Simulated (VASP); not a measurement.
Input of a VASP 6.6.1 run:

Contents of INCAR:

```
SYSTEM = ZnS
PREC = Accurate ; ENCUT = 600
EDIFF = 1E-8 ; ISMEAR = 0
SIGMA = 0.01 ; LREAL = .FALSE.
LASPH = .TRUE. ; NELM = 100
ALGO = Normal ; ISIF = 3
LWAVE = .FALSE. ; LCHARG = .FALSE.
GGA = CA ; IBRION = 6
NFREE = 2 ; POTIM = 0.015
NSW = 1
```

The input KPOINTS:

```
Automatic mesh
0
G
  8 8 8
  0 0 0
```

POSCAR

```
ZnS
1.0
    0.0000000000      2.6484702499      2.6484702499
    2.6484702499      0.0000000000      2.6484702499
    2.6484702499      2.6484702499      0.0000000000
Zn S
1 1
Direct
    0.7500000000      0.7500000000      0.7500000000
    0.0000000000      0.0000000000      0.0000000000
```

Potentials or basis: VASP PAW LDA potentials, release 64 (Zn, S).

Command:

```console
$ cat potpaw_LDA.64/Zn/POTCAR potpaw_LDA.64/S/POTCAR > POTCAR
$ mpirun -np 1 vasp_std > vasp.out
```

Task: Estimate the elastic constants C11, C12, C44.

Result: 117, 72, 52 GPa.

Task: What does it give for the Voigt bulk modulus?

Result: 87 GPa.

Task: Predict the highest phonon frequency at Γ, LO-TO splitting left out.

Result: 292 cm⁻¹.

Clamped-ion elastic tensor (GPa):
```
117  72  72   0   0   0
 72 117  72   0   0   0
 72  72 117   0   0   0
  0   0   0  82   0   0
  0   0   0   0  82   0
  0   0   0   0   0  82
```

The LDA elastic-constant run behind this (2 atoms in its input) took 5 min of wall time on one MPI rank of Intel Xeon 6975P-C (Granite Rapids). The host was shared with other jobs.
